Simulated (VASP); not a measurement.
# TlBr (Pm-3m) in VASP: settings compared

The runs below take TlBr through single point, with PBEsol, PBE.

All numbers are computed with VASP 6.6.1; they aren't measurements. Logs are shortened: lines on timing, memory, paths and dates and some standing lists are left out, and cuts for length are marked.

## (1) The cell of the first run

Symmetry: Pm-3m, No. 221, cubic system. The conventional cell has a = 3.980 Å, b = 3.980 Å, c = 3.980 Å, α = 90.00°, β = 90.00°, γ = 90.00°. Tl (site symmetry m-3m) has 8 Br at 3.45 Å and 6 Tl at 3.98 Å within 4.5 Å. Within 4.5 Å of Br (site symmetry m-3m) lie 8 Tl at 3.45 Å and 6 Br at 3.98 Å.

## (2) Single point, PBEsol

File INCAR:

```
SYSTEM = TlBr
PREC     = Accurate       ! precision mode
ENCUT    = 500            ! plane-wave cutoff, eV
EDIFF    = 1E-6           ! SCF threshold, eV
ISMEAR   = -1             ! smearing method
SIGMA    = 0.05           ! smearing width, eV
LREAL    = .False.        ! projectors in reciprocal space
LASPH    = .True.         ! aspherical terms in the spheres
NELM     = 120            ! most SCF steps
ALGO     = Normal         ! electronic algorithm
ISIF     = 2              ! what is computed and relaxed
LWAVE    = .False.        ! write WAVECAR
LCHARG   = .True.         ! write CHGCAR
GGA      = PS             ! functional
LELF     = .True.         ! ELF
LVHAR    = .True.       
NBANDS   = 17             ! bands
GGA_COMPAT= .False.
```

File KPOINTS:

```
regular mesh
0
Gamma
  7 7 7
  0 0 0
```

File POSCAR:

```
TlBr
1.0
    3.9800000000      0.0000000000      0.0000000000
    0.0000000000      3.9800000000      0.0000000000
    0.0000000000      0.0000000000      3.9800000000
Tl Br
1 1
Direct
    0.0000000000      0.0000000000      0.0000000000
    0.5000000000      0.5000000000      0.5000000000
```

Potentials or basis: VASP PAW PBE potentials, release 64 (Tl_d, Br).

The run is started by

```console
$ cat potpaw_PBE.64/Tl_d/POTCAR potpaw_PBE.64/Br/POTCAR > POTCAR
$ mpirun -np 1 vasp_std > vasp.out
```

OUTCAR:

```text
SYSTEM = TlBr
   PREC = Accurate
   ENCUT = 500
   EDIFF = 1E-6
   ISMEAR = -1
   LREAL = .False.
   LASPH = .True.
   NELM = 120
   ISIF = 2
   GGA = PS

 ion  position               nearest neighbor table
   1  0.000  0.000  0.000-   2 3.45   2 3.45   2 3.45   2 3.45   2 3.45   2 3.45   2 3.45   2 3.45

   2  0.500  0.500  0.500-   1 3.45   1 3.45   1 3.45   1 3.45   1 3.45   1 3.45   1 3.45   1 3.45

  LATTYP: Found a simple cubic cell.
 ALAT       =     3.9800000000

  Lattice vectors:

 A1 = (   3.9800000000,   0.0000000000,   0.0000000000)
 A2 = (   0.0000000000,   3.9800000000,   0.0000000000)
 A3 = (   0.0000000000,   0.0000000000,   3.9800000000)

Analysis of symmetry for initial positions (statically):
=====================================================================
 Subroutine PRICEL returns:
 Original cell was already a primitive cell.

 Routine SETGRP: Setting up the symmetry group for a
 simple cubic supercell.

 Subroutine GETGRP returns: Found 48 space group operations
 (whereof 48 operations were pure point group operations)
 out of a pool of 48 trial point group operations.

The static configuration has the point symmetry O_h .

Analysis of symmetry for dynamics (positions and initial velocities):
=====================================================================
 Subroutine PRICEL returns:
 Original cell was already a primitive cell.

 Routine SETGRP: Setting up the symmetry group for a
 simple cubic supercell.

 Subroutine GETGRP returns: Found 48 space group operations
 (whereof 48 operations were pure point group operations)
 out of a pool of 48 trial point group operations.

The dynamic configuration has the point symmetry O_h .

 Subroutine INISYM returns: Found 48 space group operations
 (whereof 48 operations are pure point group operations),
 and found     1 'primitive' translations

----------------------------------------------------------------------------------------

                                     Primitive cell

  volume of cell :      63.0448

  direct lattice vectors                    reciprocal lattice vectors
     3.980000000  0.000000000  0.000000000     0.251256281  0.000000000  0.000000000
     0.000000000  3.980000000  0.000000000     0.000000000  0.251256281  0.000000000
     0.000000000  0.000000000  3.980000000     0.000000000  0.000000000  0.251256281

  length of vectors
     3.980000000  3.980000000  3.980000000     0.251256281  0.251256281  0.251256281

  position of ions in fractional coordinates (direct lattice)
     0.000000000  0.000000000  0.000000000
     0.500000000  0.500000000  0.500000000

  ion indices of the primitive-cell ions
   primitive index   ion index
                 1           1
                 2           2

----------------------------------------------------------------------------------------

 KPOINTS: regular mesh

Automatic generation of k-mesh.
 Grid dimensions read from file:
 generate k-points for:    7    7    7

 Generating k-lattice:

  Cartesian coordinates                     Fractional coordinates (reciprocal lattice)
     0.035893754  0.000000000  0.000000000     0.142857143  0.000000000  0.000000000
     0.000000000  0.035893754  0.000000000     0.000000000  0.142857143  0.000000000
     0.000000000  0.000000000  0.035893754     0.000000000  0.000000000  0.142857143

  Length of vectors
     0.035893754  0.035893754  0.035893754

  Shift w.r.t. Gamma in fractional coordinates (k-lattice)
     0.000000000  0.000000000  0.000000000

 Subroutine IBZKPT returns following result:
 ===========================================

 Found     20 irreducible k-points:

 Following reciprocal coordinates:
            Coordinates               Weight
  0.000000  0.000000  0.000000      1.000000
  0.142857  0.000000  0.000000      6.000000
  0.285714  0.000000  0.000000      6.000000
  0.428571  0.000000  0.000000      6.000000
  0.142857  0.142857  0.000000     12.000000
  0.285714  0.142857  0.000000     24.000000
[... 12 lines left out ...]
  0.428571  0.428571  0.285714     24.000000
  0.428571  0.428571  0.428571      8.000000
   k-points           NKPTS =     20   k-points in BZ     NKDIM =     20   number of bands    NBANDS=     17
   number of dos      NEDOS =    301   number of ions     NIONS =      2
   total plane-waves  NPLWV =  27000
   dimension x,y,z NGX =    30 NGY =   30 NGZ =   30
   dimension x,y,z NGXF=    60 NGYF=   60 NGZF=   60
   ions per type =               1   1
   NGX,Y,Z   is equivalent  to a cutoff of  12.53, 12.53, 12.53 a.u.
   NGXF,Y,Z  is equivalent  to a cutoff of  25.06, 25.06, 25.06 a.u.
 SYSTEM =  TlBr
   PREC   = accura    normal or accurate (medium, high low for compatibility)
   ISTART =      0    job   : 0-new  1-cont  2-samecut
   ICHARG =      2    charge: 1-file 2-atom 10-const
   ISPIN  =      1    spin polarized calculation?
   LNONCOLLINEAR =      F non collinear calculations
   LSORBIT =      F    spin-orbit coupling
   LASPH  =      T    aspherical Exc in radial PAW
   ENCUT  =  500.0 eV  36.75 Ry    6.06 a.u.   7.26  7.26  7.26*2*pi/ulx,y,z
   NELM   =    120;   NELMIN=  2; NELMDL= -5     # of ELM steps
   EDIFF  = 0.1E-05   stopping-criterion for ELM
   LREAL  =      F    real-space projection
   EDIFFG = 0.1E-04   stopping-criterion for IOM
   NSW    =      0    number of steps for IOM
   IBRION =     -1    ionic relax: 0-MD 1-quasi-New 2-CG
   NFREE  =      0    steps in history (QN), initial steepest desc. (CG)
   ISIF   =      2    stress and relaxation
   ISYM   =      2    0-nonsym 1-usesym 2-fastsym
   POTIM  = 0.5000    time-step for ionic-motion
   TEBEG  =    0.0;   TEEND  =   0.0 temperature during run
   PSTRESS=    0.0 pullay stress
   NELECT =      20.0000    total number of electrons
   NUPDOWN=      -1.0000    fix difference up-down
   EMIN   =  10.00;   EMAX   =-10.00  energy-range for DOS
   EFERMI =   0.00;   METHOD = LEGACY
   ISMEAR =    -1;   SIGMA  =   0.05  broadening in eV -4-tet -1-fermi 0-gaus
   EFERMI_NEDOS =   21; number of points for ismear=-14 and -15
   IALGO  =     38    algorithm
   IMIX   =      4    mixing-type and parameters
     AMIX     =   0.40;   BMIX     =  1.00
     AMIX_MAG =   1.60;   BMIX_MAG =  1.00
  volume/ion in A,a.u.               =      31.52       212.72
  Fermi-wavevector in a.u.,A,eV,Ry     =   1.116525  2.109926 16.961403  1.246628
  Thomas-Fermi vector in A             =   2.253140
   LORBIT       =      0    0 simple, 1 ext, 2 COOP (PROOUT), +10 PAW based schemes
   GGA     = PS    functional components
   LHFCALC =     F    Hartree Fock is set to
   AEXX    =    0.0000 exact exchange contribution
   IVDW    =     0    specifies the selected vdW correction
   LEPSILON=     F    determine dielectric tensor
   LRPA    =     F    only Hartree local field effects (RPA)
 non-spin polarized calculation
  energy-cutoff  :      500.00
  volume of cell :       63.04
 maximum number of plane-waves:      1614
 NGX is ok and might be reduce to    30
   NGX = 15   NGY = 15   NGZ = 15

 number of electron      20.0000005 magnetization

 Free energy of the ion-electron system (eV)
  ---------------------------------------------------
  ext. energy  EPLUGINS =         0.00000000
  ---------------------------------------------------
  free energy    TOTEN  =        -6.02012391 eV

  energy without entropy =       -6.02012391  energy(sigma->0) =       -6.02012391

 E-fermi :   3.0879     XC(G=0):  -9.1830

 val. band max:        2.0735974311   @ k =   0.4286   0.0000   0.0000
 cond. band min:       4.2652825270   @ k =   0.4286   0.0000   0.0000
 fundamental gap:      2.1916850959
 Fermi energy:         3.0879267551

 k-point     1 :       0.0000    0.0000    0.0000
  band No.  band energies     occupation
      1     -11.5067      2.00000
      2      -7.8088      2.00000
      3      -7.8088      2.00000
      4      -7.6296      2.00000
      5      -7.6296      2.00000
      6      -7.6296      2.00000
[... 9 lines left out ...]
     16      13.2539      0.00000
     17      15.6508      0.00000

 k-point     2 :       0.1429    0.0000    0.0000
  band No.  band energies     occupation
      1     -11.4638      2.00000
      2      -7.8068      2.00000
      3      -7.7835      2.00000
      4      -7.6415      2.00000
      5      -7.6415      2.00000
      6      -7.6286      2.00000
[... 9 lines left out ...]
     16      14.3619      0.00000
     17      15.3292      0.00000

 k-point     3 :       0.2857    0.0000    0.0000
  band No.  band energies     occupation
      1     -11.3635      2.00000
      2      -7.8022      2.00000
      3      -7.7282      2.00000
      4      -7.6678      2.00000
      5      -7.6678      2.00000
      6      -7.6263      2.00000
[... 9 lines left out ...]
     16      13.7855      0.00000
     17      15.4968      0.00000

 k-point     4 :       0.4286    0.0000    0.0000
  band No.  band energies     occupation
      1     -11.2789      2.00000
      2      -7.7986      2.00000
      3      -7.6886      2.00000
      4      -7.6886      2.00000
      5      -7.6860      2.00000
      6      -7.6244      2.00000
[... 9 lines left out ...]
     16      14.5517      0.00000
     17      15.7393      0.00000

 k-point     5 :       0.1429    0.1429    0.0000
  band No.  band energies     occupation
      1     -11.4244      2.00000
      2      -7.7935      2.00000
      3      -7.7688      2.00000
      4      -7.6499      2.00000
      5      -7.6420      2.00000
      6      -7.6380      2.00000
[... 9 lines left out ...]
     16      13.6796      0.00000
     17      14.4418      0.00000

 k-point     6 :       0.2857    0.1429    0.0000
  band No.  band energies     occupation
      1     -11.3329      2.00000
      2      -7.7849      2.00000
      3      -7.7158      2.00000
      4      -7.6677      2.00000
      5      -7.6655      2.00000
      6      -7.6364      2.00000
[... 9 lines left out ...]
     16      13.5275      0.00000
     17      14.1407      0.00000

 k-point     7 :       0.4286    0.1429    0.0000
  band No.  band energies     occupation
      1     -11.2561      2.00000
      2      -7.7806      2.00000
      3      -7.6854      2.00000
      4      -7.6813      2.00000
      5      -7.6719      2.00000
      6      -7.6340      2.00000
[... 9 lines left out ...]
     16      14.4372      0.00000
     17      14.4533      0.00000

 k-point     8 :       0.2857    0.2857    0.0000
  band No.  band energies     occupation
      1     -11.2625      2.00000
      2      -7.7620      2.00000
      3      -7.6725      2.00000
      4      -7.6655      2.00000
      5      -7.6629      2.00000
      6      -7.6568      2.00000
[... 9 lines left out ...]
     16      13.3016      0.00000
     17      13.6847      0.00000
[... 123 lines left out ...]
      1     -11.1756      2.00000
      2      -7.7237      2.00000
      3      -7.7059      2.00000
      4      -7.6723      2.00000
      5      -7.6496      2.00000
      6      -7.6269      2.00000
[... 9 lines left out ...]
     16      12.9779      0.00000
     17      15.0498      0.00000

 k-point    16 :       0.4286    0.4286    0.1429
  band No.  band energies     occupation
      1     -11.1297      2.00000
      2      -7.7079      2.00000
      3      -7.6963      2.00000
      4      -7.6900      2.00000
      5      -7.6538      2.00000
      6      -7.5873      2.00000
[... 9 lines left out ...]
     16      13.1935      0.00000
     17      14.8243      0.00000

 k-point    17 :       0.2857    0.2857    0.2857
  band No.  band energies     occupation
      1     -11.1652      2.00000
      2      -7.7080      2.00000
      3      -7.7080      2.00000
      4      -7.6663      2.00000
      5      -7.6663      2.00000
      6      -7.6463      2.00000
[... 9 lines left out ...]
     16      12.5471      0.00000
     17      16.4666      0.00000

 k-point    18 :       0.4286    0.2857    0.2857
  band No.  band energies     occupation
      1     -11.1090      2.00000
      2      -7.7342      2.00000
      3      -7.7057      2.00000
      4      -7.6645      2.00000
      5      -7.6620      2.00000
      6      -7.6155      2.00000
[... 9 lines left out ...]
     16      13.4083      0.00000
     17      16.7996      0.00000

 k-point    19 :       0.4286    0.4286    0.2857
  band No.  band energies     occupation
      1     -11.0539      2.00000
      2      -7.7383      2.00000
      3      -7.7295      2.00000
      4      -7.6935      2.00000
      5      -7.6391      2.00000
      6      -7.5857      2.00000
[... 9 lines left out ...]
     16      13.9530      0.00000
     17      17.2999      0.00000

 k-point    20 :       0.4286    0.4286    0.4286
  band No.  band energies     occupation
      1     -10.9902      2.00000
      2      -7.7603      2.00000
      3      -7.7603      2.00000
      4      -7.7392      2.00000
      5      -7.5844      2.00000
      6      -7.5844      2.00000
[... 9 lines left out ...]
     16      14.4686      0.00000
     17      18.5644      0.00000

------------------------ aborting loop because EDIFF is reached ----------------------------------------

  FORCE on cell =-STRESS in cart. coord.  units (eV):
  Direction    XX          YY          ZZ          XY          YZ          ZX
  --------------------------------------------------------------------------------------
  -------------------------------------------------------------------------------------
  Total       -0.4771558     -0.4771558     -0.4771558     -0.0000000      0.0000000     -0.0000000
  in kB      -12.1261116    -12.1261116    -12.1261116     -0.0000000      0.0000000     -0.0000000
  external PRESSURE =     -12.1261116 kB  Pullay stress =       0.0000000 kB

 VOLUME and BASIS-vectors are now :
 -----------------------------------------------------------------------------
  energy-cutoff  :      500.00
  volume of cell :       63.04
      direct lattice vectors                 reciprocal lattice vectors
     3.980000000  0.000000000  0.000000000     0.251256281  0.000000000  0.000000000
     0.000000000  3.980000000  0.000000000     0.000000000  0.251256281  0.000000000
     0.000000000  0.000000000  3.980000000     0.000000000  0.000000000  0.251256281

 POSITION                                       TOTAL-FORCE (eV/Angst)
 -----------------------------------------------------------------------------------
      0.00000      0.00000      0.00000         0.000000      0.000000      0.000000
      1.99000      1.99000      1.99000         0.000000      0.000000      0.000000
 -----------------------------------------------------------------------------------
    total drift:                                0.000000     -0.000000     -0.000000

  FREE ENERGIE OF THE ION-ELECTRON SYSTEM (eV)
  ---------------------------------------------------
  free  energy   TOTEN  =        -6.0201239077 eV

  energy  without entropy=       -6.0201239076  energy(sigma->0) =       -6.02012391
```

Wall time 12 s (1 thread of Intel Xeon Platinum 8559C (Emerald Rapids), shared host); peak memory 0.16 GiB.

What came out:

* Free energy: -6.0201 eV
* Pressure: -1.2 GPa
* Band gap on the k mesh: 2.19 eV, direct

Caveat: the PAW data sets were made with another functional, which shifts forces and pressure a little; spin-orbit coupling is left out, which moves the levels of the heavy elements.

## (3) Single point, PBE

File INCAR:

```
PREC = Accurate
ENCUT = 500
EDIFF = 1E-6
ISMEAR = -1
SIGMA = 0.05
LREAL = F
LASPH = T
NELM = 120
ALGO = Normal
ISIF = 2
LWAVE = F
LCHARG = T
GGA = PE
LELF = T
LVHAR = T
NBANDS = 17
GGA_COMPAT = F
```

File KPOINTS:

```
regular mesh
0
Gamma
  7 7 7
```

POSCAR is that of step 2.

Potentials or basis: VASP PAW PBE potentials, release 64 (Tl_d, Br).

The run is started by

```console
$ cat potpaw_PBE.64/Tl_d/POTCAR potpaw_PBE.64/Br/POTCAR > POTCAR
$ mpirun -np 1 vasp_std > vasp.out
```

It used 24 s of CPU time on 1 thread of AMD EPYC 7R13 Processor (Zen 3), with other jobs on the host.

It converged, with:

```yaml
Free_energy: -5.5328 eV
Pressure: 1.2 GPa
Band_gap_on_the_k_mesh: 2.30 eV, direct
```

Levels at points of the mesh, in eV from the valence-band top:
```csv
k point,band 8,band 9,band 10,band 11,band 12,band 13
"(0.00, 0.00, 0.00)",-1.14,-1.14,-1.14,7.18,7.18,7.39
```

Caveat: spin-orbit coupling is left out, which moves the levels of the heavy elements.

[end of part 1 of 2]
